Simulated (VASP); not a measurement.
# CdSiP2 (I-42d) in VASP: notebook

CdSiP2 is run at these levels: PBE, r2SCAN; tasks: single point.

Program: VASP 6.6.1. These are calculated values, not measurements. Logs are shortened: lines on timing, memory, paths and dates and some standing lists are left out, and cuts for length are marked.

## (1) The cell of the first run

Symmetry: I-42d, No. 122, tetragonal system. The conventional cell has a = 5.694 Å, b = 5.694 Å, c = 10.484 Å, α = 90.00°, β = 90.00°, γ = 90.00°. Cd (site symmetry -4) has 4 P at 2.57 Å within 3.4 Å. P (site symmetry 2) has 2 Si at 2.26 Å and 2 Cd at 2.57 Å within 3.0 Å. Within 3.0 Å of Si (site symmetry -4) lie 4 P at 2.26 Å.

## (2) Single point, PBE

INCAR

```
SYSTEM = CdSiP2
PREC = Accurate
ENCUT = 500
EDIFF = 1E-6
ISMEAR = 0
SIGMA = 0.01
LREAL = .FALSE.
LASPH = .TRUE.
NELM = 120
ALGO = Normal
ISIF = 2
LWAVE = .FALSE.
LCHARG = .FALSE.
GGA = PE
NBANDS = 36
GGA_COMPAT = .FALSE.
```

KPOINTS

```
Automatic mesh
0
G
  4 4 4
  0 0 0
```

POSCAR

```
CdSiP2
1.0
   -2.8468453812      2.8468453812      5.2420756378
    2.8468453812     -2.8468453812      5.2420756378
    2.8468453812      2.8468453812     -5.2420756378
Cd P Si
2 4 2
Direct
    0.0000000000      0.0000000000      0.0000000000
    0.7500000000      0.2500000000      0.5000000000
    0.3750000000      0.4211589736      0.5461589736
    0.1711589736      0.6250000000      0.0461589736
    0.8750000000      0.8288410264      0.4538410264
    0.5788410264      0.1250000000     -0.0461589736
    0.5000000000      0.5000000000      0.0000000000
    0.2500000000      0.7500000000      0.5000000000
```

Potentials or basis: VASP PAW PBE potentials, release 64 (Cd, P, Si).

Launch:

```
cat potpaw_PBE.64/Cd/POTCAR potpaw_PBE.64/P/POTCAR potpaw_PBE.64/Si/POTCAR > POTCAR
mpirun -np 1 vasp_std > vasp.out
```

OUTCAR:

```text
SYSTEM = CdSiP2
   PREC = Accurate
   ENCUT = 500
   EDIFF = 1E-6
   ISMEAR = 0
   LREAL = .FALSE.
   LASPH = .TRUE.
   NELM = 120
   ISIF = 2
   GGA = PE

 ion  position               nearest neighbor table
   1  0.000  0.000  0.000-   5 2.57   4 2.57   6 2.57   3 2.57
   2  0.750  0.250  0.500-   6 2.57   3 2.57   5 2.57   4 2.57
   3  0.375  0.421  0.546-   7 2.26   8 2.26   2 2.57   1 2.57
   4  0.171  0.625  0.046-   7 2.26   8 2.26   1 2.57   2 2.57
   5  0.875  0.829  0.454-   7 2.26   8 2.26   1 2.57   2 2.57
   6  0.579  0.125  0.954-   7 2.26   8 2.26   2 2.57   1 2.57
   7  0.500  0.500  0.000-   3 2.26   4 2.26   5 2.26   6 2.26
   8  0.250  0.750  0.500-   3 2.26   4 2.26   5 2.26   6 2.26

  LATTYP: Found a body centered tetragonal cell.
 ALAT       =     5.6936907624
 C/A-ratio  =     1.8413629600

  Lattice vectors:

 A1 = (  -2.8468453812,   2.8468453812,   5.2420756378)
 A2 = (   2.8468453812,  -2.8468453812,   5.2420756378)
 A3 = (   2.8468453812,   2.8468453812,  -5.2420756378)

Analysis of symmetry for initial positions (statically):
=====================================================================
 Subroutine PRICEL returns:
 Original cell was already a primitive cell.

 Routine SETGRP: Setting up the symmetry group for a
 body centered tetragonal supercell.

 Subroutine GETGRP returns: Found  8 space group operations
 (whereof  4 operations were pure point group operations)
 out of a pool of 16 trial point group operations.

The static configuration has the point symmetry S_4 .
 The point group associated with its full space group is D_2d.

Analysis of symmetry for dynamics (positions and initial velocities):
=====================================================================
 Subroutine PRICEL returns:
 Original cell was already a primitive cell.

 Routine SETGRP: Setting up the symmetry group for a
 body centered tetragonal supercell.

 Subroutine GETGRP returns: Found  8 space group operations
 (whereof  4 operations were pure point group operations)
 out of a pool of 16 trial point group operations.

The dynamic configuration has the point symmetry S_4 .
 The point group associated with its full space group is D_2d.

 Subroutine INISYM returns: Found  8 space group operations
 (whereof  4 operations are pure point group operations),
 and found     1 'primitive' translations

----------------------------------------------------------------------------------------

                                     Primitive cell

  volume of cell :     169.9382

  direct lattice vectors                    reciprocal lattice vectors
    -2.846845381  2.846845381  5.242075638     0.000000000  0.175633002  0.095382065
     2.846845381 -2.846845381  5.242075638     0.175633002  0.000000000  0.095382065
     2.846845381  2.846845381 -5.242075638     0.175633002  0.175633002  0.000000000

  length of vectors
     6.609721192  6.609721192  6.609721192     0.199861676  0.199861676  0.248382573

  position of ions in fractional coordinates (direct lattice)
     0.000000000  0.000000000  0.000000000
     0.750000000  0.250000000  0.500000000
     0.375000000  0.421158974  0.546158974
     0.171158974  0.625000000  0.046158974
     0.875000000  0.828841026  0.453841026
     0.578841026  0.125000000  0.953841026
     0.500000000  0.500000000  0.000000000
     0.250000000  0.750000000  0.500000000

  ion indices of the primitive-cell ions
   primitive index   ion index
                 1           1
                 2           2
                 3           3
                 4           4
                 5           5
                 6           6
                 7           7
                 8           8

----------------------------------------------------------------------------------------

 KPOINTS: Automatic mesh

Automatic generation of k-mesh.
 Grid dimensions read from file:
 generate k-points for:    4    4    4

 Generating k-lattice:

  Cartesian coordinates                     Fractional coordinates (reciprocal lattice)
     0.000000000  0.043908250  0.023845516     0.250000000 -0.000000000  0.000000000
     0.043908250  0.000000000  0.023845516    -0.000000000  0.250000000  0.000000000
     0.043908250  0.043908250  0.000000000     0.000000000  0.000000000  0.250000000

  Length of vectors
     0.049965419  0.049965419  0.062095643

  Shift w.r.t. Gamma in fractional coordinates (k-lattice)
     0.000000000  0.000000000  0.000000000

 Subroutine IBZKPT returns following result:
 ===========================================

 Found     13 irreducible k-points:

 Following reciprocal coordinates:
            Coordinates               Weight
  0.000000  0.000000  0.000000      1.000000
  0.250000  0.000000 -0.000000      8.000000
  0.500000  0.000000 -0.000000      4.000000
  0.250000  0.250000 -0.000000      8.000000
  0.500000  0.250000 -0.000000     16.000000
 -0.250000  0.250000  0.000000      4.000000
  0.500000  0.500000 -0.000000      2.000000
  0.250000  0.250000  0.250000      2.000000
 -0.250000  0.250000  0.250000      4.000000
  0.500000  0.500000  0.250000      4.000000
 -0.250000  0.500000  0.250000      8.000000
 -0.250000 -0.250000  0.250000      2.000000
  0.500000  0.500000  0.500000      1.000000
   k-points           NKPTS =     13   k-points in BZ     NKDIM =     13   number of bands    NBANDS=     36
   number of dos      NEDOS =    301   number of ions     NIONS =      8
   total plane-waves  NPLWV = 110592
   dimension x,y,z NGX =    48 NGY =   48 NGZ =   48
   dimension x,y,z NGXF=    96 NGYF=   96 NGZF=   96
   ions per type =               2   4   2
   NGX,Y,Z   is equivalent  to a cutoff of  12.07, 12.07, 12.07 a.u.
   NGXF,Y,Z  is equivalent  to a cutoff of  24.15, 24.15, 24.15 a.u.
 SYSTEM =  CdSiP2
   PREC   = accura    normal or accurate (medium, high low for compatibility)
   ISTART =      0    job   : 0-new  1-cont  2-samecut
   ICHARG =      2    charge: 1-file 2-atom 10-const
   ISPIN  =      1    spin polarized calculation?
   LNONCOLLINEAR =      F non collinear calculations
   LSORBIT =      F    spin-orbit coupling
   LASPH  =      T    aspherical Exc in radial PAW
   ENCUT  =  500.0 eV  36.75 Ry    6.06 a.u.  12.05 12.05 12.05*2*pi/ulx,y,z
   NELM   =    120;   NELMIN=  2; NELMDL= -5     # of ELM steps
   EDIFF  = 0.1E-05   stopping-criterion for ELM
   LREAL  =      F    real-space projection
   EDIFFG = 0.1E-04   stopping-criterion for IOM
   NSW    =      0    number of steps for IOM
   IBRION =     -1    ionic relax: 0-MD 1-quasi-New 2-CG
   NFREE  =      0    steps in history (QN), initial steepest desc. (CG)
   ISIF   =      2    stress and relaxation
   ISYM   =      2    0-nonsym 1-usesym 2-fastsym
   POTIM  = 0.5000    time-step for ionic-motion
   TEBEG  =    0.0;   TEEND  =   0.0 temperature during run
   PSTRESS=    0.0 pullay stress
   NELECT =      52.0000    total number of electrons
   NUPDOWN=      -1.0000    fix difference up-down
   EMIN   =  10.00;   EMAX   =-10.00  energy-range for DOS
   EFERMI =   0.00;   METHOD = LEGACY
   ISMEAR =     0;   SIGMA  =   0.01  broadening in eV -4-tet -1-fermi 0-gaus
   EFERMI_NEDOS =   21; number of points for ismear=-14 and -15
   IALGO  =     38    algorithm
   IMIX   =      4    mixing-type and parameters
     AMIX     =   0.40;   BMIX     =  1.00
     AMIX_MAG =   1.60;   BMIX_MAG =  1.00
  volume/ion in A,a.u.               =      21.24       143.35
  Fermi-wavevector in a.u.,A,eV,Ry     =   1.103178  2.084704 16.558314  1.217002
  Thomas-Fermi vector in A             =   2.239632
   LORBIT       =      0    0 simple, 1 ext, 2 COOP (PROOUT), +10 PAW based schemes
   GGA     = PE    functional components
   LHFCALC =     F    Hartree Fock is set to
   AEXX    =    0.0000 exact exchange contribution
   IVDW    =     0    specifies the selected vdW correction
   LEPSILON=     F    determine dielectric tensor
   LRPA    =     F    only Hartree local field effects (RPA)
 non-spin polarized calculation
 Gauss-broadening in eV      SIGMA  =   0.01
  energy-cutoff  :      500.00
  volume of cell :      169.94
 maximum number of plane-waves:      4368
   NGX = 25   NGY = 25   NGZ = 25

 number of electron      51.9999998 magnetization

 Free energy of the ion-electron system (eV)
  ---------------------------------------------------
  ext. energy  EPLUGINS =         0.00000000
  ---------------------------------------------------
  free energy    TOTEN  =       -35.56770074 eV

  energy without entropy =      -35.56770074  energy(sigma->0) =      -35.56770074

 E-fermi :   4.0417     XC(G=0):  -9.6127

 val. band max:        3.9963590370   @ k =   0.0000   0.0000   0.0000
 cond. band min:       5.3660493266   @ k =   0.0000   0.0000   0.0000
 fundamental gap:      1.3696902896
 Fermi energy:         4.0417486541

 k-point     1 :       0.0000    0.0000    0.0000
  band No.  band energies     occupation
      1      -8.6709      2.00000
      2      -6.1721      2.00000
      3      -6.1636      2.00000
      4      -6.1636      2.00000
      5      -4.7167      2.00000
      6      -4.1389      2.00000
[... 28 lines left out ...]
     35       9.0389      0.00000
     36       9.8617      0.00000

 k-point     2 :       0.2500    0.0000   -0.0000
  band No.  band energies     occupation
      1      -8.4529      2.00000
      2      -6.6527      2.00000
      3      -6.2443      2.00000
      4      -6.2054      2.00000
      5      -4.4763      2.00000
      6      -4.1637      2.00000
[... 28 lines left out ...]
     35       9.1726      0.00000
     36       9.9702      0.00000
[... 388 lines left out ...]
     35       8.7708      0.00000
     36       8.7708      0.00000

 k-point    13 :       0.5000    0.5000    0.5000
  band No.  band energies     occupation
      1      -7.7833      2.00000
      2      -7.7833      2.00000
      3      -6.1731      2.00000
      4      -6.1731      2.00000
      5      -4.2638      2.00000
      6      -4.2638      2.00000
[... 28 lines left out ...]
     35      10.1093      0.00000
     36      10.1093      0.00000

------------------------ aborting loop because EDIFF is reached ----------------------------------------

  FORCE on cell =-STRESS in cart. coord.  units (eV):
  Direction    XX          YY          ZZ          XY          YZ          ZX
  --------------------------------------------------------------------------------------
  -------------------------------------------------------------------------------------
  Total        1.7309463      1.7309463      1.7709404      0.0000000      0.0000000      0.0000000
  in kB       16.3193604     16.3193604     16.6964250      0.0000000      0.0000000      0.0000000
  external PRESSURE =      16.4450486 kB  Pullay stress =       0.0000000 kB

 VOLUME and BASIS-vectors are now :
 -----------------------------------------------------------------------------
  energy-cutoff  :      500.00
  volume of cell :      169.94
      direct lattice vectors                 reciprocal lattice vectors
    -2.846845381  2.846845381  5.242075638     0.000000000  0.175633002  0.095382065
     2.846845381 -2.846845381  5.242075638     0.175633002  0.000000000  0.095382065
     2.846845381  2.846845381 -5.242075638     0.175633002  0.175633002  0.000000000

 POSITION                                       TOTAL-FORCE (eV/Angst)
 -----------------------------------------------------------------------------------
      0.00000      0.00000      0.00000        -0.000000      0.000000     -0.000000
     -0.00000      2.84685      2.62104        -0.000000      0.000000     -0.000000
      1.68624      1.42342      1.31052        -0.016585      0.000000      0.000000
      1.42342     -1.16061      3.93156        -0.000000     -0.016585      0.000000
      1.16061      1.42342      6.55259         0.016585      0.000000      0.000000
      1.42342      4.00745     -1.31052        -0.000000      0.016585      0.000000
      0.00000      0.00000      5.24208        -0.000000      0.000000     -0.000000
      2.84685     -0.00000      2.62104        -0.000000      0.000000      0.000000
 -----------------------------------------------------------------------------------
    total drift:                               -0.000001     -0.000001     -0.000001

  FREE ENERGIE OF THE ION-ELECTRON SYSTEM (eV)
  ---------------------------------------------------
  free  energy   TOTEN  =       -35.5677007363 eV

  energy  without entropy=      -35.5677007363  energy(sigma->0) =      -35.56770074
```

Wall time 44 s (1 thread of Intel Xeon 6975P-C (Granite Rapids), shared host); peak memory 0.34 GiB.

What came out:

* Free energy: -35.5677 eV
* Pressure: 1.6 GPa
* Largest force: 0.017 eV/Å
* Band gap on the k mesh: 1.37 eV

Forces on the atoms (eV/Å):
```
Cd   0.000  0.000  0.000
Cd   0.000  0.000  0.000
P   -0.017  0.000  0.000
P    0.000 -0.017  0.000
P    0.017  0.000  0.000
P    0.000  0.017  0.000
Si   0.000  0.000  0.000
Si   0.000  0.000  0.000
```

(Continued in part 2 of 2.)
